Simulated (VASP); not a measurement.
Set up this calculation in VASP 6.6.1, as the native input.

- Task: single point
- Functional: PBE
- Potentials or basis: VASP PAW PBE potentials, release 64 (Si, W_sv)
- Cutoff: 520 eV
- k mesh: 20 × 20 × 20
- Occupations: fermi-dirac, width 0.05 eV
- Spin: no spin polarisation
- Dipole correction: no
- Further INCAR settings: ALGO = Normal; EDIFF = 1e-07; NBANDS = 18

The structure of Si2W lies in POSCAR:

```
Si2W
1.0
   -1.5851824729      1.5851824729      3.8620387842
    1.5851824729     -1.5851824729      3.8620387842
    1.5851824729      1.5851824729     -3.8620387842
Si W
2 1
Direct
    0.3337210888      0.3337210888      0.0000000000
    0.6662789112      0.6662789112      0.0000000000
    0.0000000000      0.0000000000      0.0000000000
```

The input as run:

INCAR

```
PREC = Accurate
ENCUT = 520
EDIFF = 1E-7
ISMEAR = -1
SIGMA = 0.05
LREAL = F
LASPH = T
NELM = 100
ALGO = Normal
ISIF = 2
LWAVE = F
LCHARG = F
GGA = PE
NBANDS = 18
```

KPOINTS

```
regular mesh
0
Gamma
  20 20 20
```

Potentials or basis: VASP PAW PBE potentials, release 64 (Si, W_sv).

The run is started by

```console
$ cat potpaw_PBE.64/Si/POTCAR potpaw_PBE.64/W_sv/POTCAR > POTCAR
$ mpirun -np 1 vasp_std > vasp.out
```

It gave:

* Pressure: 13.7 GPa
* Largest force: 0.004 eV/Å
* Band gap on the k mesh: zero (bands 11 and 12 overlap by 1.40 eV)

Caveat: the cell stands under pressure; spin-orbit coupling is left out, which moves the levels of the heavy elements.

It took 3.8 min on 1 thread of Intel(R) Xeon(R) 6975P-C (Granite Rapids), on a shared host, peak memory 0.54 GiB.
